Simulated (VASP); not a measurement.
Input of a VASP 6.6.1 run:

Contents of INCAR:

```
ALGO = Normal
EDIFF = 1E-6
ENCUT = 600
GGA = PE
GGA_COMPAT = F
ISIF = 2
ISMEAR = 0
LASPH = T
LCHARG = F
LREAL = F
LWAVE = F
NBANDS = 24
NELM = 120
PREC = Accurate
SIGMA = 0.1
```

KPOINTS

```
k-points
0
Gamma
  6 6 6
```

POSCAR

```
ZrOF2
1.0
    1.5111674800      0.8724729500      5.0288549600
   -1.5111674800      0.8724729500      5.0288549600
    0.0000000000     -1.7449459100      5.0288549600
Zr O F
1 1 2
Direct
    0.5000000000      0.5000000000      0.5000000000
    0.0000000000      0.0000000000      0.0000000000
    0.2397000000      0.2397000000      0.2397000000
    0.7603000000      0.7603000000      0.7603000000
```

Potentials or basis: VASP PAW PBE potentials, release 64 (Zr_sv, O, F).

Command:

```bash
$ cat potpaw_PBE.64/Zr_sv/POTCAR potpaw_PBE.64/O/POTCAR potpaw_PBE.64/F/POTCAR > POTCAR
$ mpirun -np 1 vasp_std > vasp.out
```

**Question.** Estimate the pressure.

**Answer.** 51.2 GPa.

**Question.** Estimate the band gap on the k mesh.

**Answer.** Zero (bands 16 and 17 overlap by 0.29 eV).

**Question.** Predict the largest force.

**Answer.** 0.536 eV/Å.

Forces on the atoms (eV/Å):
```
Zr   0.000  0.000  0.000
O    0.000  0.000  0.000
F    0.000  0.000 -0.536
F    0.000  0.000  0.536
```

Caveat: the k points lie up to 0.41 Å⁻¹ apart.

The PBE single point behind this (4 atoms in its input) needed 3 min of wall time on one MPI rank of Intel Xeon (Emerald Rapids). The host was shared with other jobs.
